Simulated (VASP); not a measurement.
Input of a VASP 6.6.1 run:

INCAR

```
PREC = Accurate ; ENCUT = 500
EDIFF = 1E-6 ; ISMEAR = 0
SIGMA = 0.01 ; LREAL = F
LASPH = T ; NELM = 120
ALGO = Normal ; ISIF = 2
LWAVE = F ; LCHARG = F
GGA = PE ; NBANDS = 24
GGA_COMPAT = F
```

KPOINTS

```
regular mesh
0
Gamma
  4 4 4
```

The input POSCAR:

```
BaCaS2
1.0
    2.1373611150      1.2340060151      7.0418321886
   -2.1373611150      1.2340060151      7.0418321886
    0.0000000000     -2.4680120302      7.0418321886
Ca Ba S
1 1 2
Direct
    1.0000000000      0.0000000000      0.0000000000
    0.5000000000      0.5000000000      0.5000000000
    0.2590901373      0.2590901373      0.2590901373
    0.7409098627      0.7409098627      0.7409098627
```

Potentials or basis: VASP PAW PBE potentials, release 64 (Ca_sv, Ba_sv, S).

Launch:

```sh
$ cat potpaw_PBE.64/Ca_sv/POTCAR potpaw_PBE.64/Ba_sv/POTCAR potpaw_PBE.64/S/POTCAR > POTCAR
$ mpirun -np 1 vasp_std > vasp.out
```

Estimate the band gap on the k mesh.

2.05 eV (least direct gap 2.50 eV).

Predict the pressure.

0.7 GPa.

Stress tensor (GPa, compression positive):
```
0.78 0.00 0.00
0.00 0.78 0.00
0.00 0.00 0.61
```

Caveat: the k points lie up to 0.43 Å⁻¹ apart; spin-orbit coupling is left out, which moves the levels of the heavy elements. A k mesh can miss the band edges.

The PBE single point behind this (4 atoms in its input) took 86 s (wall time) on one MPI rank of Intel Xeon 8259CL. The host was shared with other jobs.
